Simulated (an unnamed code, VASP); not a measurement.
## One calculation of Si, two programs

File POSCAR:

```
Si
1.0
   -0.0907372965      2.6313815992      2.6313815992
    2.6313815992     -0.0907372965      2.6313815992
    2.6313815992      2.6313815992     -0.0907372965
Si
2
Direct
   -0.0026359004     -0.0026359004     -0.0026359004
    0.2526359004      0.2526359004      0.2526359004
```

INCAR.step1

```
ALGO     = Normal         # electronic algorithm
EDIFF    = 1E-5           # SCF threshold, eV
ENCUT    = 520            # plane-wave cutoff, eV
GGA      = PE             # functional
ISIF     = 2              # what is computed and relaxed
ISMEAR   = -1             # smearing method
LASPH    = True           # aspherical terms in the spheres
LREAL    = False          # projectors in reciprocal space
LWAVE    = True           # write WAVECAR
NBANDS   = 11             # bands
NELM     = 100            # most SCF steps
PREC     = Accurate       # precision mode
SIGMA    = 0.02           # smearing width, eV
```

File INCAR.step2:

```
ALGO     = Normal         # electronic algorithm
EDIFF    = 1E-6           # SCF threshold, eV
ENCUT    = 520            # plane-wave cutoff, eV
GGA      = PE             # functional
HFSCREEN = 0.2079         # screening, 1/A
ISIF     = 2              # what is computed and relaxed
ISMEAR   = -1             # smearing method
ISTART   = 1            
LASPH    = True           # aspherical terms in the spheres
LCHARG   = True           # write CHGCAR
LELF     = True           # ELF
LHFCALC  = True           # exact exchange
LREAL    = False          # projectors in reciprocal space
LVHAR    = True         
LWAVE    = False          # write WAVECAR
NBANDS   = 11             # bands
NELM     = 100            # most SCF steps
PREC     = Accurate       # precision mode
PRECFOCK = Normal       
SIGMA    = 0.02           # smearing width, eV
```

File KPOINTS:

```
k-points
0
Gamma
  6 6 6
```

Input for the unnamed code:

```yaml
crystal:
  lattice:
    - [-0.0907372965, 2.6313815992, 2.6313815992]
    - [2.6313815992, -0.0907372965, 2.6313815992]
    - [2.6313815992, 2.6313815992, -0.0907372965]
  atoms:
    - { symbol: Si, position: [-0.0026359004, -0.0026359004, -0.0026359004] }
    - { symbol: Si, position: [0.2526359004, 0.2526359004, 0.2526359004] }
kpoints:
  mp_grid: { grid: [6, 6, 6] }
  band_path:
    path:
      - [0.0, 0.0, 0.0]
      - [0.5, 0.0, 0.5]
      - [0.625, 0.25, 0.625]
      - [0.375, 0.375, 0.75]
      - [0.5, 0.5, 0.5]
      - [0.5, 0.25, 0.75]
      - [0.0, 0.5, 0.5]
    npoints: 1
hamiltonian:
  xc: hse06
scf:
  occupations: { method: fermi_dirac, width: 0.02 }
  n_extra_bands: 4
output:
  forces: true
  stress: true
  eigenvalues: true
```

Change from the starting cell: shear_111 strain -5.0%.

Alike in both runs: task single point; functional HSE06; k mesh 6 × 6 × 6; occupations fermi-dirac, width 0.02 eV; no spin polarisation.

|  | VASP | unnamed code |
| --- | --- | --- |
| version | VASP 6.6.1 | unnamed code |
| potentials or method | VASP PAW PBE potentials, release 64 (Si) | plane waves, PAW |
| plane-wave cutoff (eV) | 520 | 420 |
| valence electrons in the cell | 8 | 8 |

The unnamed code gave:

| Quantity | Value |
| --- | --- |
| pressure (GPa) | 5.3 |
| traceless stress, the component that is largest in VASP (GPa) | 2.81 |

Task: Estimate VASP's values.

Result: Pressure (GPa): 4.9; traceless stress, the component that is largest in VASP (GPa): 2.83.

With one functional, cell and mesh, what is left measures potentials, basis and numerics. The unnamed code's warnings: stress exchange threshold loose, stress scf threshold loose.

How long it took:

|  | unnamed code | VASP |
| --- | --- | --- |
| wall time | 23 s | not given |
| run on | 4 threads | 1 core |
| processor | Intel Xeon at 2.7 GHz | Intel Xeon 8259CL |
| launch command | `dft run input.yaml --threads 4 --pin off --max-ram 4608MiB --backend cpu --events-out ev --progress --plain --runs-dir out` | `mpirun -np 1 vasp_std > vasp.out` |

Each run was timed once on a shared host, so it is rough. A run may also have computed things that aren't shown. The unnamed code was a development build. These times show the scale of the cost.
